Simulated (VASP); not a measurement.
## GaP: elastic constants with r2SCAN

GaP:

```
Ga P
1.0
     0.00000    2.70592    2.70592
     2.70592    0.00000    2.70592
     2.70592    2.70592    0.00000
Ga P
1 1
Cartesian
  0.0000 0.0000 0.0000
  4.0589 4.0589 4.0589
```

| Item | Value |
| --- | --- |
| Program | VASP 6.6.1 |
| Task | elastic constants |
| Functional | r2SCAN |
| Potentials or basis | VASP PAW PBE potentials, release 64 (Ga_d, P) |
| Cutoff | 600 eV |
| k mesh | 8 × 8 × 8 |
| Occupations | gaussian, width 0.01 eV |
| Spin | no spin polarisation |
| Dipole correction | no |
| Ions in elastic constants | relaxed |
| Further INCAR settings | ALGO = Normal; EDIFF = 1e-08; NBANDS = 16; IBRION = 6; POTIM = 0.015; NSW = 1; ISIF = 3 |

The elastic constants C11, C12, C44 are 153, 70, 76 GPa, the voigt bulk modulus is 97 GPa and the highest phonon frequency at Γ, LO-TO splitting left out is 371 cm⁻¹.

Phonon frequencies in cm⁻¹ (negative: imaginary):
```tsv
q point	frequencies
(0.000, 0.000, 0.000)	-3 -3 -3 371 371 371
```

Elastic tensor in Voigt notation (GPa, in the Cartesian axes of the cell as first typed):
```
153  70  70   0   0   0
 70 153  70   0   0   0
 70  70 153   0   0   0
  0   0   0  76   0   0
  0   0   0   0  76   0
  0   0   0   0   0  76
```

Clamped-ion elastic tensor (GPa):
```
153  70  70   0   0   0
 70 153  70   0   0   0
 70  70 153   0   0   0
  0   0   0 102   0   0
  0   0   0   0 102   0
  0   0   0   0   0 102
```

It took 100 min on 1 thread of Oxide Virtual Turin-like Processor, with other jobs on the host, peak memory 0.33 GiB.

On the elastic constants: the cell is under a pressure of 2.0 GPa, the mean of the first three numbers on the first "in kB" line of OUTCAR. By convention, VASP's IBRION = 6 tables give the curvature of the energy in logarithmic strain, while the moduli and stability follow from the slopes of stress against strain. In a stressed cell the two differ by the pressure in the nine constants of the upper-left block (C11, C12, …, C33). So 2.0 GPa was added to those nine, and the others, such as C44, are unchanged. That makes C11 153 GPa in place of 151, and the Voigt bulk modulus 97 GPa in place of 95.

Caveat: the cell is under stress, which shifts elastic constants; the PAW data sets were made with another functional, which shifts forces and pressure a little.
